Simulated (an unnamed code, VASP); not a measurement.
**One calculation of ZnS, two programs**

Contents of POSCAR:

```
ZnS
1.0
    0.0000000000      2.7020000000      2.7020000000
    2.7020000000      0.0000000000      2.7020000000
    2.7020000000      2.7020000000      0.0000000000
Zn S
1 1
Direct
    0.2500000000      0.2500000000      0.2500000000
    0.0000000000      0.0000000000      0.0000000000
```

File INCAR.step1:

```
SYSTEM = ZnS
PREC = Accurate ; ENCUT = 520
EDIFF = 1E-5 ; ISMEAR = 0
SIGMA = 0.1 ; LREAL = .False.
LASPH = .True. ; NELM = 100
ALGO = Normal ; ISIF = 2
LWAVE = .True. ; LCHARG = .False.
GGA = PE ; NBANDS = 16
```

The input INCAR.step2:

```
SYSTEM = ZnS
PREC = Accurate ; ENCUT = 520
EDIFF = 1E-6 ; ISMEAR = 0
SIGMA = 0.1 ; LREAL = .False.
LASPH = .True. ; NELM = 100
ALGO = Normal ; ISIF = 2
LWAVE = .False. ; LCHARG = .False.
GGA = PE ; LHFCALC = .True.
HFSCREEN = 0.2079 ; PRECFOCK = Normal
ISTART = 1 ; NBANDS = 16
```

File KPOINTS:

```
regular mesh
0
Gamma
  6 6 6
  0 0 0
```

Input for the unnamed code:

```yaml
crystal:
  lattice:
    - [0.0, 2.702, 2.702]
    - [2.702, 0.0, 2.702]
    - [2.702, 2.702, 0.0]
  atoms:
    - { symbol: Zn, position: [0.25, 0.25, 0.25] }
    - { symbol: S, position: [0.0, 0.0, 0.0] }
basis:
  ecutwfc: 420
kpoints:
  mp_grid: { grid: [6, 6, 6] }
hamiltonian:
  xc: hse06
scf:
  occupations: { method: gaussian, width: 0.1 }
output:
  forces: true
  stress: true
  eigenvalues: true
```

Alike in both runs: task single point; functional HSE06; k mesh 6 × 6 × 6; occupations gaussian, width 0.1 eV; no spin polarisation.

|  | VASP | unnamed code |
| --- | --- | --- |
| version | VASP 6.6.1 | unnamed code |
| potentials or method | VASP PAW PBE potentials, release 64 (Zn, S) | scalar-relativistic, plane waves, PAW |
| plane-wave cutoff (eV) | 520 | 420 |
| valence electrons in the cell | 18 | 18 |

|  | VASP | unnamed code | unnamed code less VASP |
| --- | --- | --- | --- |
| gap on the k mesh at the Fermi level (eV) | 3.33 | 3.34 | +0.011 |
| least direct gap on the mesh (eV) | 3.33 | 3.34 | +0.011 |
| pressure (GPa) | 0.9 | 0.9 | +0.03 |

The unnamed code's warnings: stress exchange threshold loose, stress scf threshold loose.

How long it took:

|  | unnamed code | VASP |
| --- | --- | --- |
| wall time | 9.4 s | not given |
| run on | 4 threads | 1 core |
| processor | Arm Neoverse V1 | Intel Xeon 8259CL |
| launch command | `dft run input.yaml --threads 4 --pin off --max-ram 10240MiB --backend cpu --events-out ev --progress --plain --runs-dir out` | `mpirun -np 1 vasp_std > vasp.out` |

Each time is that of a single run on a shared host, so it is rough. A time includes anything else that the run computed. The unnamed code was a development build. These times show the scale of the cost.
